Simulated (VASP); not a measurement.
Wanted: the native input for a VASP 6.6.1 run.

- Task: single point
- Functional: PBEsol
- Potentials or basis: VASP PAW PBE potentials, release 64 (Al)
- Cutoff: 400 eV
- k mesh: 21 × 21 × 1
- Occupations: methfessel-paxton, width 0.1 eV
- Spin: no spin polarisation
- Dipole correction: yes
- Further INCAR settings: ALGO = Normal; EDIFF = 1e-06; NBANDS = 14; NELMDL = -8

The structure of Al lies in POSCAR:

```
Al
1.0
    2.9261087191      0.0000000000      0.0000000000
   -1.4630543596      2.5340844850      0.0000000000
    0.0000000000      0.0000000000     29.6040166099
Al
4
Direct
    0.6666666667      0.3333333333      0.5691683886
    0.3333333333      0.6666666667      0.6452663542
    0.0000000000      0.0000000000      0.7192277314
    0.6666666667      0.3333333333      0.7946217587
```

One way to write it, as run:

INCAR

```
SYSTEM = Al
ALGO = Normal ; DIPOL = 0.5 0.5 0.682
EDIFF = 1E-6 ; ENCUT = 400
GGA = PS ; GGA_COMPAT = .FALSE.
IDIPOL = 3 ; ISIF = 2
ISMEAR = 1 ; LASPH = .TRUE.
LCHARG = .FALSE. ; LDIPOL = .TRUE.
LREAL = .FALSE. ; LWAVE = .FALSE.
NBANDS = 14 ; NELM = 120
NELMDL = -8 ; PREC = Accurate
SIGMA = 0.1
```

KPOINTS

```
k-points
0
G
  21 21 1
  0 0 0
```

Potentials or basis: VASP PAW PBE potentials, release 64 (Al).

The run is started by

```sh
$ cat potpaw_PBE.64/Al/POTCAR > POTCAR
$ mpirun -np 1 vasp_std > vasp.out
```

Results of the run:

- Largest force: 0.110 eV/Å
- Band gap on the k mesh: zero (bands 6 and 7 overlap by 2.42 eV)

Caveat: the PAW data sets were made with another functional, which shifts forces and pressure a little.

Run time: 3.3 min on 1 thread of Intel Xeon 8481C (shared host), peak memory 0.29 GiB.
